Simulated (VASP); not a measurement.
# BaTiO3 (P4/mmm) in VASP: further runs

The runs below take BaTiO3 through single point, with r2SCAN.

All numbers are computed with VASP 6.6.1; they aren't measurements. Logs are shortened: lines on timing, memory, paths and dates and some standing lists are left out, and cuts for length are marked.

### 1 The cell of the first run

Symmetry: P4/mmm, No. 123, tetragonal system. Conventional cell: a = 4.071 Å, b = 4.071 Å, c = 5.036 Å, α = 90.00°, β = 90.00°, γ = 90.00°. Ba (site symmetry 4/mmm) has 10 O at 2.52 to 3.24 Å within 3.3 Å. Within 2.7 Å of Ti (site symmetry 4/mmm) lie 4 O at 2.04 Å. Within 2.7 Å of O (site symmetry mmm) lie 2 Ti at 2.04 Å and 2 O at 2.04 Å. Within 2.7 Å of O (site symmetry 4/mmm) lie 4 O at 2.04 Å and 2 Ba at 2.52 Å.

### 2 Single point, r2SCAN

POSCAR

```
BaTiO3
1.0
    4.0713423300      0.0000000000      0.0000000000
    0.0000000000      4.0713423300      0.0000000000
    0.0000000000      0.0000000000      5.0356130000
Ba Ti O
1 1 3
Direct
    0.0000000000      0.0000000000      0.0000000000
    0.5000000000      0.5000000000      0.5000000000
    0.0000000000      0.5000000000      0.5000000000
    0.5000000000      0.0000000000      0.5000000000
    0.0000000000      0.0000000000      0.5000000000
```

INCAR.step1

```
PREC     = Accurate       # precision mode
ENCUT    = 660            # plane-wave cutoff, eV
ISMEAR   = -1             # smearing method
SIGMA    = 0.05           # smearing width, eV
LREAL    = F              # projectors in reciprocal space
LASPH    = T              # aspherical terms in the spheres
NELM     = 120            # most SCF steps
NBANDS   = 28             # bands
GGA      = PE             # functional
ALGO     = Normal         # electronic algorithm
EDIFF    = 1E-5           # SCF threshold, eV
LWAVE    = T              # write WAVECAR
LCHARG   = F              # write CHGCAR
GGA_COMPAT= F
```

INCAR.step2

```
PREC     = Accurate       # precision mode
ENCUT    = 660            # plane-wave cutoff, eV
EDIFF    = 1E-6           # SCF threshold, eV
ISMEAR   = -1             # smearing method
SIGMA    = 0.05           # smearing width, eV
LREAL    = F              # projectors in reciprocal space
LASPH    = T              # aspherical terms in the spheres
NELM     = 120            # most SCF steps
ALGO     = Normal         # electronic algorithm
ISIF     = 2              # what is computed and relaxed
LWAVE    = F              # write WAVECAR
LCHARG   = F              # write CHGCAR
METAGGA  = R2SCAN         # meta-GGA
LMIXTAU  = T            
NBANDS   = 28             # bands
ISTART   = 1            
GGA_COMPAT= F
```

KPOINTS

```
regular mesh
0
Gamma
  6 6 4
```

Potentials or basis: VASP PAW PBE potentials, release 64 (Ba_sv, Ti_sv, O).

The run is started by

```sh
$ cat potpaw_PBE.64/Ba_sv/POTCAR potpaw_PBE.64/Ti_sv/POTCAR potpaw_PBE.64/O/POTCAR > POTCAR
$ cp INCAR.step1 INCAR
$ mpirun -np 1 vasp_std > vasp.out
$ cp INCAR.step2 INCAR
$ mpirun -np 1 vasp_std > vasp.out
```

OUTCAR:

```text
PREC = Accurate
   ENCUT = 660
   EDIFF = 1E-6
   ISMEAR = -1
   LREAL = F
   LASPH = T
   NELM = 120
   ISIF = 2
   METAGGA = R2SCAN
   ISTART = 1

 ion  position               nearest neighbor table
   1  0.000  0.000  0.000-   5 2.52   5 2.52   3 3.24   3 3.24   4 3.24   4 3.24   3 3.24   3 3.24
                             4 3.24   4 3.24   2 3.82   2 3.82   2 3.82   2 3.82   2 3.82   2 3.82
   2  0.500  0.500  0.500-   3 2.04   4 2.04   4 2.04   3 2.04   1 3.82   1 3.82   1 3.82   1 3.82
                             1 3.82   1 3.82   1 3.82   1 3.82
   3  0.000  0.500  0.500-   2 2.04   2 2.04   1 3.24   1 3.24   1 3.24   1 3.24
   4  0.500  0.000  0.500-   2 2.04   2 2.04   1 3.24   1 3.24   1 3.24   1 3.24
   5  0.000  0.000  0.500-   1 2.52   1 2.52

  LATTYP: Found a simple tetragonal cell.
 ALAT       =     4.0713423300
 C/A-ratio  =     1.2368434270

  Lattice vectors:

 A1 = (   4.0713423300,   0.0000000000,   0.0000000000)
 A2 = (   0.0000000000,   4.0713423300,   0.0000000000)
 A3 = (   0.0000000000,   0.0000000000,   5.0356130000)

Analysis of symmetry for initial positions (statically):
=====================================================================
 Subroutine PRICEL returns:
 Original cell was already a primitive cell.

 Routine SETGRP: Setting up the symmetry group for a
 simple tetragonal supercell.

 Subroutine GETGRP returns: Found 16 space group operations
 (whereof 16 operations were pure point group operations)
 out of a pool of 16 trial point group operations.

The static configuration has the point symmetry D_4h.

Analysis of symmetry for dynamics (positions and initial velocities):
=====================================================================
 Subroutine PRICEL returns:
 Original cell was already a primitive cell.

 Routine SETGRP: Setting up the symmetry group for a
 simple tetragonal supercell.

 Subroutine GETGRP returns: Found 16 space group operations
 (whereof 16 operations were pure point group operations)
 out of a pool of 16 trial point group operations.

The dynamic configuration has the point symmetry D_4h.

 Subroutine INISYM returns: Found 16 space group operations
 (whereof 16 operations are pure point group operations),
 and found     1 'primitive' translations

----------------------------------------------------------------------------------------

                                     Primitive cell

  volume of cell :      83.4695

  direct lattice vectors                    reciprocal lattice vectors
     4.071342330  0.000000000  0.000000000     0.245619238  0.000000000  0.000000000
     0.000000000  4.071342330  0.000000000     0.000000000  0.245619238  0.000000000
     0.000000000  0.000000000  5.035613000     0.000000000  0.000000000  0.198585555

  length of vectors
     4.071342330  4.071342330  5.035613000     0.245619238  0.245619238  0.198585555

  position of ions in fractional coordinates (direct lattice)
     0.000000000  0.000000000  0.000000000
     0.500000000  0.500000000  0.500000000
     0.000000000  0.500000000  0.500000000
     0.500000000  0.000000000  0.500000000
     0.000000000  0.000000000  0.500000000

  ion indices of the primitive-cell ions
   primitive index   ion index
                 1           1
                 2           2
                 3           3
                 4           4
                 5           5

----------------------------------------------------------------------------------------

 KPOINTS: regular mesh

Automatic generation of k-mesh.
 Grid dimensions read from file:
 generate k-points for:    6    6    4

 Generating k-lattice:

  Cartesian coordinates                     Fractional coordinates (reciprocal lattice)
     0.040936540  0.000000000  0.000000000     0.166666667  0.000000000  0.000000000
     0.000000000  0.040936540  0.000000000     0.000000000  0.166666667  0.000000000
     0.000000000  0.000000000  0.049646389     0.000000000  0.000000000  0.250000000

  Length of vectors
     0.040936540  0.040936540  0.049646389

  Shift w.r.t. Gamma in fractional coordinates (k-lattice)
     0.000000000  0.000000000  0.000000000

 Subroutine IBZKPT returns following result:
 ===========================================

 Found     30 irreducible k-points:

 Following reciprocal coordinates:
            Coordinates               Weight
  0.000000  0.000000  0.000000      1.000000
  0.166667  0.000000  0.000000      4.000000
  0.333333  0.000000  0.000000      4.000000
  0.500000  0.000000  0.000000      2.000000
  0.166667  0.166667  0.000000      4.000000
  0.333333  0.166667  0.000000      8.000000
[... 16 lines left out ...]
  0.333333  0.000000  0.500000      4.000000
  0.500000  0.000000  0.500000      2.000000
 [... further k-points ...]
   k-points           NKPTS =     30   k-points in BZ     NKDIM =     30   number of bands    NBANDS=     28
   number of dos      NEDOS =    301   number of ions     NIONS =      5
   total plane-waves  NPLWV =  54432
   dimension x,y,z NGX =    36 NGY =   36 NGZ =   42
   dimension x,y,z NGXF=    72 NGYF=   72 NGZF=   84
   ions per type =               1   1   3
   NGX,Y,Z   is equivalent  to a cutoff of  14.70, 14.70, 13.87 a.u.
   NGXF,Y,Z  is equivalent  to a cutoff of  29.40, 29.40, 27.73 a.u.
 SYSTEM =  unknown system
   PREC   = accura    normal or accurate (medium, high low for compatibility)
   ISTART =      1    job   : 0-new  1-cont  2-samecut
   ICHARG =      0    charge: 1-file 2-atom 10-const
   ISPIN  =      1    spin polarized calculation?
   LNONCOLLINEAR =      F non collinear calculations
   LSORBIT =      F    spin-orbit coupling
   LASPH  =      T    aspherical Exc in radial PAW
   ENCUT  =  660.0 eV  48.51 Ry    6.96 a.u.   8.53  8.53 10.55*2*pi/ulx,y,z
   NELM   =    120;   NELMIN=  2; NELMDL=  0     # of ELM steps
   EDIFF  = 0.1E-05   stopping-criterion for ELM
   LREAL  =      F    real-space projection
   EDIFFG = 0.1E-04   stopping-criterion for IOM
   NSW    =      0    number of steps for IOM
   IBRION =     -1    ionic relax: 0-MD 1-quasi-New 2-CG
   NFREE  =      0    steps in history (QN), initial steepest desc. (CG)
   ISIF   =      2    stress and relaxation
   ISYM   =      2    0-nonsym 1-usesym 2-fastsym
   POTIM  = 0.5000    time-step for ionic-motion
   TEBEG  =    0.0;   TEEND  =   0.0 temperature during run
   PSTRESS=    0.0 pullay stress
   NELECT =      40.0000    total number of electrons
   NUPDOWN=      -1.0000    fix difference up-down
   EMIN   =  10.00;   EMAX   =-10.00  energy-range for DOS
   EFERMI =   0.00;   METHOD = LEGACY
   ISMEAR =    -1;   SIGMA  =   0.05  broadening in eV -4-tet -1-fermi 0-gaus
   EFERMI_NEDOS =   21; number of points for ismear=-14 and -15
   IALGO  =     38    algorithm
   IMIX   =      4    mixing-type and parameters
     AMIX     =   0.40;   BMIX     =  1.00
     AMIX_MAG =   1.60;   BMIX_MAG =  1.00
  volume/ion in A,a.u.               =      16.69       112.66
  Fermi-wavevector in a.u.,A,eV,Ry     =   1.281108  2.420942 22.330383  1.641237
  Thomas-Fermi vector in A             =   2.413497
   LORBIT       =      0    0 simple, 1 ext, 2 COOP (PROOUT), +10 PAW based schemes
   METAGGA = R2SCAN    functional components
   LHFCALC =     F    Hartree Fock is set to
   AEXX    =    0.0000 exact exchange contribution
   IVDW    =     0    specifies the selected vdW correction
   LEPSILON=     F    determine dielectric tensor
   LRPA    =     F    only Hartree local field effects (RPA)
 non-spin polarized calculation
  energy-cutoff  :      660.00
  volume of cell :       83.47
 maximum number of plane-waves:      3238
 NGX is ok and might be reduce to    36

 number of electron      40.0000000 magnetization

 Free energy of the ion-electron system (eV)
  ---------------------------------------------------
  ext. energy  EPLUGINS =         0.00000000
  ---------------------------------------------------
  free energy    TOTEN  =       -64.41465039 eV

  energy without entropy =      -64.40153091  energy(sigma->0) =      -64.40809065

 E-fermi :   4.4549     XC(G=0): -10.4848

 val. band max:        4.4539945317   @ k =   0.3333   0.3333   0.5000
 cond. band min:       4.4766720838   @ k =   0.5000   0.3333   0.5000
 fundamental gap:      0.0226775521
 Fermi energy:         4.4549139720

 k-point     1 :       0.0000    0.0000    0.0000
  band No.  band energies     occupation
      1     -56.2027      2.00000
      2     -31.5097      2.00000
      3     -31.5097      2.00000
      4     -31.1366      2.00000
      5     -24.4099      2.00000
      6     -17.2189      2.00000
[... 20 lines left out ...]
     27       6.5176      0.00000
     28       9.6271      0.00000

 k-point     2 :       0.1667    0.0000    0.0000
  band No.  band energies     occupation
      1     -56.2024      2.00000
      2     -31.5229      2.00000
      3     -31.5093      2.00000
      4     -31.1362      2.00000
      5     -24.3970      2.00000
      6     -17.0748      2.00000
[... 20 lines left out ...]
     27       7.0621      0.00000
     28       9.0528      0.00000

 k-point     3 :       0.3333    0.0000    0.0000
  band No.  band energies     occupation
      1     -56.2020      2.00000
      2     -31.5490      2.00000
      3     -31.5085      2.00000
      4     -31.1353      2.00000
      5     -24.3709      2.00000
      6     -16.6918      2.00000
[... 20 lines left out ...]
     27       8.3661      0.00000
     28       8.4009      0.00000

 k-point     4 :       0.5000    0.0000    0.0000
  band No.  band energies     occupation
      1     -56.2017      2.00000
      2     -31.5620      2.00000
      3     -31.5080      2.00000
      4     -31.1349      2.00000
      5     -24.3577      2.00000
      6     -16.3337      2.00000
[... 578 lines left out ...]
     27       7.0927      0.00000
     28       9.2674      0.00000

 k-point    23 :       0.3333    0.0000    0.5000
  band No.  band energies     occupation
      1     -56.2020      2.00000
      2     -31.5489      2.00000
      3     -31.5084      2.00000
      4     -31.1359      2.00000
      5     -24.3421      2.00000
      6     -16.8787      2.00000
[... 20 lines left out ...]
     27       7.4949      0.00000
     28       8.8708      0.00000

 k-point    24 :       0.5000    0.0000    0.5000
  band No.  band energies     occupation
      1     -56.2017      2.00000
      2     -31.5618      2.00000
      3     -31.5080      2.00000
      4     -31.1354      2.00000
      5     -24.3306      2.00000
      6     -16.5419      2.00000
[... 20 lines left out ...]
     27       7.2297      0.00000
     28       8.6141      0.00000

 [... further k-points ...]
[... 5 lines left out ...]
  --------------------------------------------------------------------------------------
  -------------------------------------------------------------------------------------
  Total        0.4149724      0.4149724     -0.5942917      0.0000000     -0.0000000      0.0000000
  in kB        7.9653011      7.9653011    -11.4072948      0.0000000     -0.0000000      0.0000000
  external PRESSURE =       1.5077691 kB  Pullay stress =       0.0000000 kB

 VOLUME and BASIS-vectors are now :
 -----------------------------------------------------------------------------
  energy-cutoff  :      660.00
  volume of cell :       83.47
      direct lattice vectors                 reciprocal lattice vectors
     4.071342330  0.000000000  0.000000000     0.245619238  0.000000000  0.000000000
     0.000000000  4.071342330  0.000000000     0.000000000  0.245619238  0.000000000
     0.000000000  0.000000000  5.035613000     0.000000000  0.000000000  0.198585555

 POSITION                                       TOTAL-FORCE (eV/Angst)
 -----------------------------------------------------------------------------------
      0.00000      0.00000      0.00000         0.000000      0.000000      0.000000
      2.03567      2.03567      2.51781         0.000000      0.000000      0.000000
      0.00000      2.03567      2.51781         0.000000      0.000000      0.000000
      2.03567      0.00000      2.51781         0.000000      0.000000      0.000000
      0.00000      0.00000      2.51781         0.000000      0.000000      0.000000
 -----------------------------------------------------------------------------------
    total drift:                                0.000000      0.000000      0.000000

  FREE ENERGIE OF THE ION-ELECTRON SYSTEM (eV)
  ---------------------------------------------------
  free  energy   TOTEN  =       -64.4146503855 eV

  energy  without entropy=      -64.4015309122  energy(sigma->0) =      -64.40809065
```

Wall time 6.9 min (1 thread of Intel Xeon Platinum 8375C at 2.90GHz (Ice Lake), shared host); peak memory 0.3 GiB.

Results:

```yaml
Free_energy: -64.4147 eV
Pressure: 0.2 GPa
Band_gap_on_the_k_mesh: zero (bands 20 and 21 overlap by 2.28 eV)
```

Stress tensor (GPa, compression positive):
```
 0.80  0.00  0.00
 0.00  0.80  0.00
 0.00  0.00 -1.14
```

Levels at points of the mesh, in eV from the Fermi level:
```
           k point  band 16  band 17  band 18  band 19  band 20  band 21  band 22  band 23  band 24  band 25
(0.00, 0.00, 0.00)    -4.08    -3.92    -2.13    -1.59     0.19     0.29     0.29     1.62     1.72     1.72
(0.50, 0.00, 0.00)    -4.63    -3.08    -1.95    -1.81    -0.81     0.48     0.92     1.41     1.82     2.04
(0.50, 0.50, 0.00)    -4.06    -2.93    -2.29    -2.29    -2.09    -1.77     1.83     1.83     2.32     3.13
(0.00, 0.00, 0.50)    -4.07    -4.07    -3.03    -0.11     0.22     0.42     0.42     0.48     1.70     1.70
(0.50, 0.00, 0.50)    -4.32    -3.26    -3.06    -2.15    -0.21     0.18     0.92     1.74     2.01     2.22
(0.50, 0.50, 0.50)    -4.06    -4.04    -2.92    -2.48    -2.48    -0.65     0.11     1.81     1.81     2.32
```

Caveat: the PAW data sets were made with another functional, which shifts forces and pressure a little; spin-orbit coupling is left out, which moves the levels of the heavy elements.

### 3 Single point, r2SCAN

This run uses another cell than the first one, of 16.86 Å³/atom.

Changes to POSCAR since step 2:

```diff
@@ -2,4 +2,4 @@
 1.0
-    4.0713423300      0.0000000000      0.0000000000
-    0.0000000000      4.0713423300      0.0000000000
+    4.0919046650      0.0000000000      0.0000000000
+    0.0000000000      4.0919046650      0.0000000000
     0.0000000000      0.0000000000      5.0356130000
```

INCAR.step1 is that of step 2.

INCAR.step2 is that of step 2.

KPOINTS

```
Automatic mesh
0
Gamma
  6 6 4
```

Potentials or basis: VASP PAW PBE potentials, release 64 (Ba_sv, Ti_sv, O).

The run is started by

```sh
$ cat potpaw_PBE.64/Ba_sv/POTCAR potpaw_PBE.64/Ti_sv/POTCAR potpaw_PBE.64/O/POTCAR > POTCAR
$ cp INCAR.step1 INCAR
$ mpirun -np 1 vasp_std > vasp.out
$ cp INCAR.step2 INCAR
$ mpirun -np 1 vasp_std > vasp.out
```

Wall time 6.7 min (1 thread of Intel Xeon Platinum 8375C at 2.90GHz (Ice Lake), shared host); peak memory 0.3 GiB.

Results (log left out):

```yaml
Free_energy: -64.4160 eV
Pressure: -1.0 GPa
Band_gap_on_the_k_mesh: zero (bands 20 and 21 overlap by 2.22 eV)
```

Stress tensor (GPa, compression positive):
```
-0.82  0.00  0.00
 0.00 -0.82  0.00
 0.00  0.00 -1.34
```

Levels at points of the mesh, in eV from the Fermi level:
| k point | band 18 | band 19 | band 20 | band 21 | band 22 | band 23 |
| --- | --- | --- | --- | --- | --- | --- |
| (0.00, 0.00, 0.00) | -2.11 | -1.58 | 0.18 | 0.29 | 0.29 | 1.65 |
| (0.50, 0.00, 0.00) | -1.96 | -1.80 | -0.82 | 0.48 | 0.89 | 1.43 |
| (0.50, 0.50, 0.00) | -2.29 | -2.29 | -2.07 | -1.74 | 1.79 | 1.79 |
| (0.00, 0.00, 0.50) | -3.02 | -0.11 | 0.22 | 0.41 | 0.41 | 0.49 |
| (0.50, 0.00, 0.50) | -3.05 | -2.16 | -0.20 | 0.18 | 0.89 | 1.70 |
| (0.50, 0.50, 0.50) | -2.90 | -2.49 | -2.49 | -0.61 | 0.10 | 1.77 |

Caveat: the PAW data sets were made with another functional, which shifts forces and pressure a little; spin-orbit coupling is left out, which moves the levels of the heavy elements.

[end of part 1 of 3]

The gap in the log of VASP goes by the Fermi energy; the results here count the filled bands.